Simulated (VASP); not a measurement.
# HfSiW3 (Cmmm) in VASP: a series of runs

HfSiW3 is run at these levels: PBE; tasks: single point.

Everything below comes from runs of VASP 6.6.1. Logs are shortened: lines on timing, memory, paths and dates and some standing lists are left out, and cuts for length are marked.

## (1) The cell of the first run

The structure is orthorhombic, space group Cmmm (No. 65). Conventional cell: a = 5.354 Å, b = 9.074 Å, c = 4.960 Å, α = 90.00°, β = 90.00°, γ = 90.00°. Within 3.3 Å of Hf (site symmetry mmm) lie 6 W at 2.48 to 2.63 Å and 2 Si at 2.68 Å. Si (site symmetry mmm) has 4 W at 2.63 Å and 2 Hf at 2.68 Å within 3.5 Å. Within 3.7 Å of W (site symmetry 2/m) lie 2 Hf at 2.63 Å and 2 Si at 2.63 Å and 6 W at 2.68 to 3.62 Å. W (site symmetry mmm) has 2 Hf at 2.48 Å within 3.3 Å.

The cell was generated, and may not be a known phase.

## (2) Single point, PBE

INCAR

```
PREC = Accurate
ENCUT = 500
EDIFF = 1E-6
ISMEAR = 0
SIGMA = 0.2
LREAL = False
LASPH = True
NELM = 120
ALGO = Normal
ISIF = 2
LWAVE = False
LCHARG = False
GGA = PE
NBANDS = 36
GGA_COMPAT = False
```

KPOINTS

```
regular mesh
0
Gamma
  4 4 3
```

POSCAR

```
HfSiW3
1.0
    2.6772342725     -4.5369543258      0.0000000000
    2.6772342725      4.5369543258      0.0000000000
    0.0000000000      0.0000000000      4.9595191106
Hf Si W
1 1 3
Direct
    0.0000000000      0.0000000000      0.5000000000
    0.5000000000      0.5000000000      0.5000000000
    0.0000000000      0.5000000000      0.5000000000
    0.5000000000      0.0000000000      0.5000000000
    0.0000000000      0.0000000000      0.0000000000
```

Potentials or basis: VASP PAW PBE potentials, release 64 (Hf_pv, Si, W_sv).

On the command line:

```
$ cat potpaw_PBE.64/Hf_pv/POTCAR potpaw_PBE.64/Si/POTCAR potpaw_PBE.64/W_sv/POTCAR > POTCAR
$ mpirun -np 1 vasp_std > vasp.out
```

OUTCAR:

```text
PREC = Accurate
   ENCUT = 500
   EDIFF = 1E-6
   ISMEAR = 0
   LREAL = False
   LASPH = True
   NELM = 120
   ISIF = 2
   GGA = PE

 ion  position               nearest neighbor table
   1  0.000  0.000  0.500-   5 2.48   5 2.48   3 2.63   4 2.63   3 2.63   4 2.63   2 2.68   2 2.68

   2  0.500  0.500  0.500-   3 2.63   4 2.63   4 2.63   3 2.63   1 2.68   1 2.68
   3  0.000  0.500  0.500-   1 2.63   2 2.63   1 2.63   2 2.63   4 2.68   4 2.68
   4  0.500  0.000  0.500-   1 2.63   2 2.63   2 2.63   1 2.63   3 2.68   3 2.68
   5  0.000  0.000  0.000-   1 2.48   1 2.48

  LATTYP: Found a base centered orthorhombic cell.
 ALAT       =     5.3544685450
 B/A-ratio  =     1.6946422554
 C/A-ratio  =     0.9262392839

  Lattice vectors:

 A1 = (   2.6772342725,  -4.5369543258,   0.0000000000)
 A2 = (   2.6772342725,   4.5369543258,   0.0000000000)
 A3 = (   0.0000000000,   0.0000000000,   4.9595191106)

Analysis of symmetry for initial positions (statically):
=====================================================================
 Subroutine PRICEL returns:
 Original cell was already a primitive cell.

 Routine SETGRP: Setting up the symmetry group for a
 base centered orthorhombic supercell.

 Subroutine GETGRP returns: Found  8 space group operations
 (whereof  8 operations were pure point group operations)
 out of a pool of  8 trial point group operations.

The static configuration has the point symmetry D_2h.

Analysis of symmetry for dynamics (positions and initial velocities):
=====================================================================
 Subroutine PRICEL returns:
 Original cell was already a primitive cell.

 Routine SETGRP: Setting up the symmetry group for a
 base centered orthorhombic supercell.

 Subroutine GETGRP returns: Found  8 space group operations
 (whereof  8 operations were pure point group operations)
 out of a pool of  8 trial point group operations.

The dynamic configuration has the point symmetry D_2h.

 Subroutine INISYM returns: Found  8 space group operations
 (whereof  8 operations are pure point group operations),
 and found     1 'primitive' translations

----------------------------------------------------------------------------------------

                                     Primitive cell

  volume of cell :     120.4815

  direct lattice vectors                    reciprocal lattice vectors
     2.677234272 -4.536954326  0.000000000     0.186759898 -0.110206091  0.000000000
     2.677234272  4.536954326  0.000000000     0.186759898  0.110206091  0.000000000
     0.000000000  0.000000000  4.959519111     0.000000000  0.000000000  0.201632452

  length of vectors
     5.267972846  5.267972846  4.959519111     0.216851659  0.216851659  0.201632452

  position of ions in fractional coordinates (direct lattice)
     0.000000000  0.000000000  0.500000000
     0.500000000  0.500000000  0.500000000
     0.000000000  0.500000000  0.500000000
     0.500000000  0.000000000  0.500000000
     0.000000000  0.000000000  0.000000000

  ion indices of the primitive-cell ions
   primitive index   ion index
                 1           1
                 2           2
                 3           3
                 4           4
                 5           5

----------------------------------------------------------------------------------------

 KPOINTS: regular mesh

Automatic generation of k-mesh.
 Grid dimensions read from file:
 generate k-points for:    4    4    3

 Generating k-lattice:

  Cartesian coordinates                     Fractional coordinates (reciprocal lattice)
     0.046689975 -0.027551523  0.000000000     0.250000000  0.000000000  0.000000000
     0.046689975  0.027551523  0.000000000     0.000000000  0.250000000  0.000000000
     0.000000000  0.000000000  0.067210817     0.000000000  0.000000000  0.333333333

  Length of vectors
     0.054212915  0.054212915  0.067210817

  Shift w.r.t. Gamma in fractional coordinates (k-lattice)
     0.000000000  0.000000000  0.000000000

 Subroutine IBZKPT returns following result:
 ===========================================

 Found     14 irreducible k-points:

 Following reciprocal coordinates:
            Coordinates               Weight
  0.000000  0.000000  0.000000      1.000000
  0.250000 -0.000000  0.000000      4.000000
  0.500000 -0.000000  0.000000      2.000000
  0.250000  0.250000  0.000000      2.000000
  0.500000  0.250000  0.000000      4.000000
 -0.250000  0.250000  0.000000      2.000000
  0.500000  0.500000  0.000000      1.000000
  0.000000  0.000000  0.333333      2.000000
  0.250000 -0.000000  0.333333      8.000000
  0.500000 -0.000000  0.333333      4.000000
  0.250000  0.250000  0.333333      4.000000
  0.500000  0.250000  0.333333      8.000000
 -0.250000  0.250000  0.333333      4.000000
  0.500000  0.500000  0.333333      2.000000
   k-points           NKPTS =     14   k-points in BZ     NKDIM =     14   number of bands    NBANDS=     36
   number of dos      NEDOS =    301   number of ions     NIONS =      5
   total plane-waves  NPLWV =  57600
   dimension x,y,z NGX =    40 NGY =   40 NGZ =   36
   dimension x,y,z NGXF=    80 NGYF=   80 NGZF=   72
   ions per type =               1   1   3
   NGX,Y,Z   is equivalent  to a cutoff of  12.62, 12.62, 12.07 a.u.
   NGXF,Y,Z  is equivalent  to a cutoff of  25.25, 25.25, 24.13 a.u.
 SYSTEM =  unknown system
   PREC   = accura    normal or accurate (medium, high low for compatibility)
   ISTART =      0    job   : 0-new  1-cont  2-samecut
   ICHARG =      2    charge: 1-file 2-atom 10-const
   ISPIN  =      1    spin polarized calculation?
   LNONCOLLINEAR =      F non collinear calculations
   LSORBIT =      F    spin-orbit coupling
   LASPH  =      T    aspherical Exc in radial PAW
   ENCUT  =  500.0 eV  36.75 Ry    6.06 a.u.   9.60  9.60  9.04*2*pi/ulx,y,z
   NELM   =    120;   NELMIN=  2; NELMDL= -5     # of ELM steps
   EDIFF  = 0.1E-05   stopping-criterion for ELM
   LREAL  =      F    real-space projection
   EDIFFG = 0.1E-04   stopping-criterion for IOM
   NSW    =      0    number of steps for IOM
   IBRION =     -1    ionic relax: 0-MD 1-quasi-New 2-CG
   NFREE  =      0    steps in history (QN), initial steepest desc. (CG)
   ISIF   =      2    stress and relaxation
   ISYM   =      2    0-nonsym 1-usesym 2-fastsym
   POTIM  = 0.5000    time-step for ionic-motion
   TEBEG  =    0.0;   TEEND  =   0.0 temperature during run
   PSTRESS=    0.0 pullay stress
   NELECT =      56.0000    total number of electrons
   NUPDOWN=      -1.0000    fix difference up-down
   EMIN   =  10.00;   EMAX   =-10.00  energy-range for DOS
   EFERMI =   0.00;   METHOD = LEGACY
   ISMEAR =     0;   SIGMA  =   0.20  broadening in eV -4-tet -1-fermi 0-gaus
   EFERMI_NEDOS =   21; number of points for ismear=-14 and -15
   IALGO  =     38    algorithm
   IMIX   =      4    mixing-type and parameters
     AMIX     =   0.40;   BMIX     =  1.00
     AMIX_MAG =   1.60;   BMIX_MAG =  1.00
  volume/ion in A,a.u.               =      24.10       162.61
  Fermi-wavevector in a.u.,A,eV,Ry     =   1.268131  2.396420 21.880288  1.608156
  Thomas-Fermi vector in A             =   2.401242
   LORBIT       =      0    0 simple, 1 ext, 2 COOP (PROOUT), +10 PAW based schemes
   GGA     = PE    functional components
   LHFCALC =     F    Hartree Fock is set to
   AEXX    =    0.0000 exact exchange contribution
   IVDW    =     0    specifies the selected vdW correction
   LEPSILON=     F    determine dielectric tensor
   LRPA    =     F    only Hartree local field effects (RPA)
 non-spin polarized calculation
 Gauss-broadening in eV      SIGMA  =   0.20
  energy-cutoff  :      500.00
  volume of cell :      120.48
 maximum number of plane-waves:      3076
 NGX is ok and might be reduce to    40

 number of electron      56.0000002 magnetization

 Free energy of the ion-electron system (eV)
  ---------------------------------------------------
  ext. energy  EPLUGINS =         0.00000000
  ---------------------------------------------------
  free energy    TOTEN  =       -44.17023968 eV

  energy without entropy =      -44.02172091  energy(sigma->0) =      -44.09598030

 E-fermi :   4.8163     XC(G=0): -10.3764

 val. band max:        4.8152372394   @ k =   0.5000  -0.0000   0.0000
 cond. band min:       4.8173293965   @ k =  -0.2500   0.2500   0.3333
 fundamental gap:      0.0020921570
 Fermi energy:         4.8163310042

 k-point     1 :       0.0000    0.0000    0.0000
  band No.  band energies     occupation
      1     -69.3094      2.00000
      2     -69.0281      2.00000
      3     -68.9509      2.00000
      4     -33.6934      2.00000
      5     -33.6478      2.00000
      6     -33.5247      2.00000
[... 28 lines left out ...]
     35       7.5443      0.00000
     36       7.9588      0.00000

 k-point     2 :       0.2500   -0.0000    0.0000
  band No.  band energies     occupation
      1     -69.3094      2.00000
      2     -69.0169      2.00000
      3     -68.9624      2.00000
      4     -33.6477      2.00000
      5     -33.5562      2.00000
      6     -33.5079      2.00000
[... 28 lines left out ...]
     35       7.3856      0.00000
     36       7.4856      0.00000

 k-point     3 :       0.5000   -0.0000    0.0000
  band No.  band energies     occupation
      1     -69.3094      2.00000
      2     -68.9899      2.00000
      3     -68.9896      2.00000
      4     -33.6476      2.00000
      5     -33.5279      2.00000
      6     -33.4610      2.00000
[... 28 lines left out ...]
     35       7.2519      0.00000
     36       8.0791      0.00000
[... 352 lines left out ...]
 k-point    13 :      -0.2500    0.2500    0.3333
  band No.  band energies     occupation
      1     -69.3103      2.00000
      2     -69.0284      2.00000
      3     -68.9510      2.00000
      4     -33.6767      2.00000
      5     -33.6462      2.00000
      6     -33.5259      2.00000
[... 28 lines left out ...]
     35       7.9459      0.00000
     36       8.0610      0.00000

 k-point    14 :       0.5000    0.5000    0.3333
  band No.  band energies     occupation
      1     -69.3103      2.00000
      2     -69.0286      2.00000
      3     -68.9510      2.00000
      4     -33.6644      2.00000
      5     -33.6464      2.00000
      6     -33.5278      2.00000
[... 28 lines left out ...]
     35       7.2452      0.00000
     36       7.6301      0.00000

------------------------ aborting loop because EDIFF is reached ----------------------------------------

  FORCE on cell =-STRESS in cart. coord.  units (eV):
  Direction    XX          YY          ZZ          XY          YZ          ZX
  --------------------------------------------------------------------------------------
  -------------------------------------------------------------------------------------
  Total        0.3116176     -0.0461980      0.0094112      0.0000000      0.0000000      0.0000000
  in kB        4.1439287     -0.6143468      0.1251513      0.0000000      0.0000000      0.0000000
  external PRESSURE =       1.2182444 kB  Pullay stress =       0.0000000 kB

 VOLUME and BASIS-vectors are now :
 -----------------------------------------------------------------------------
  energy-cutoff  :      500.00
  volume of cell :      120.48
      direct lattice vectors                 reciprocal lattice vectors
     2.677234272 -4.536954326  0.000000000     0.186759898 -0.110206091  0.000000000
     2.677234272  4.536954326  0.000000000     0.186759898  0.110206091  0.000000000
     0.000000000  0.000000000  4.959519111     0.000000000  0.000000000  0.201632452

 POSITION                                       TOTAL-FORCE (eV/Angst)
 -----------------------------------------------------------------------------------
      0.00000      0.00000      2.47976         0.000000      0.000000      0.000000
      2.67723      0.00000      2.47976         0.000000      0.000000      0.000000
      1.33862      2.26848      2.47976        -0.000000      0.000000      0.000000
      1.33862     -2.26848      2.47976        -0.000000     -0.000000      0.000000
      0.00000      0.00000      0.00000        -0.000000      0.000000      0.000000
 -----------------------------------------------------------------------------------
    total drift:                                0.000000      0.000000     -0.000000

  FREE ENERGIE OF THE ION-ELECTRON SYSTEM (eV)
  ---------------------------------------------------
  free  energy   TOTEN  =       -44.1702396806 eV

  energy  without entropy=      -44.0217209095  energy(sigma->0) =      -44.09598030
```

Run time: 2 min. Hardware: 1 thread of Intel Xeon (Emerald Rapids), shared host; peak memory 0.25 GiB.

Results:

```
Free energy            : -44.1702 eV
Pressure               : 0.1 GPa
Band gap on the k mesh : zero (bands 28 and 29 overlap by 0.32 eV)
```

Stress tensor (GPa, compression positive):
```
 0.41  0.00  0.00
 0.00 -0.06  0.00
 0.00  0.00  0.01
```

Levels at points of the mesh, in eV from the Fermi level:
```csv
k point,band 25,band 26,band 27,band 28,band 29,band 30,band 31,band 32
"(0.00, 0.00, 0.00)",-0.82,-0.73,-0.52,-0.46,0.12,1.64,1.64,1.89
"(0.50, 0.00, 0.00)",-0.84,-0.58,-0.50,-0.23,0.00,0.03,0.55,0.98
"(0.50, 0.50, 0.00)",-1.76,-0.72,-0.49,-0.20,-0.02,0.43,0.61,2.03
```

Caveat: the k points lie up to 0.42 Å⁻¹ apart; spin-orbit coupling is left out, which moves the levels of the heavy elements.

## (3) Single point, PBE

This run uses another cell than the first one, of 25.02 Å³/atom.

INCAR

```
SYSTEM = HfSiW3
PREC = Accurate
ENCUT = 500
EDIFF = 1E-6
ISMEAR = 0
SIGMA = 0.2
LREAL = .False.
LASPH = .True.
NELM = 120
ALGO = Normal
ISIF = 2
LWAVE = .False.
LCHARG = .True.
GGA = PE
LELF = .True.
LVHAR = .True.
NBANDS = 36
GGA_COMPAT = .False.
```

KPOINTS

```
Automatic mesh
0
Gamma
  4 4 3
  0 0 0
```

POSCAR

```
HfSiW3
1.0
    2.4431748376     -5.0392368917      0.0000000000
    2.4431748376      5.0392368917      0.0000000000
    0.0000000000      0.0000000000      5.0804110574
Hf Si W
1 1 3
Direct
    0.5000000000      0.5000000000      0.0000000000
    0.0000000000      0.0000000000      0.5000000000
    0.5000000000      0.5000000000      0.5000000000
    0.7681638811      0.2318361189      0.5000000000
    0.2318361189      0.7681638811      0.5000000000
```

Potentials or basis: VASP PAW PBE potentials, release 64 (Hf_pv, Si, W_sv).

On the command line:

```
$ cat potpaw_PBE.64/Hf_pv/POTCAR potpaw_PBE.64/Si/POTCAR potpaw_PBE.64/W_sv/POTCAR > POTCAR
$ mpirun -np 1 vasp_std > vasp.out
```

It took 2.5 min on 1 thread of Intel Xeon 8481C, shared host; peak memory 0.27 GiB.

Results (log left out):

```
Free energy            : -46.0851 eV
Pressure               : 0.0 GPa
Largest force          : 0.019 eV/Å
Band gap on the k mesh : zero (bands 28 and 29 overlap by 0.43 eV)
```

Forces in eV/Å, atoms in the order of the input:
```
Hf   0.000  0.000  0.000
Si   0.000  0.000  0.000
W    0.000  0.000  0.000
W    0.000 -0.019  0.000
W    0.000  0.019  0.000
```

Stress tensor (GPa, compression positive):
```
 0.40  0.00  0.00
 0.00  0.05  0.00
 0.00  0.00 -0.42
```

Levels at points of the mesh, in eV from the Fermi level:
```tsv
k point	band 26	band 27	band 28	band 29	band 30	band 31
(0.00, 0.00, 0.00)	-1.52	-1.50	0.14	0.64	0.71	1.00
(0.50, 0.00, 0.00)	-1.13	-0.28	-0.20	0.01	0.17	0.83
(0.50, 0.50, 0.00)	-1.47	-1.46	-0.22	0.71	0.84	1.67
```

Caveat: the k points lie up to 0.41 Å⁻¹ apart; spin-orbit coupling is left out, which moves the levels of the heavy elements.
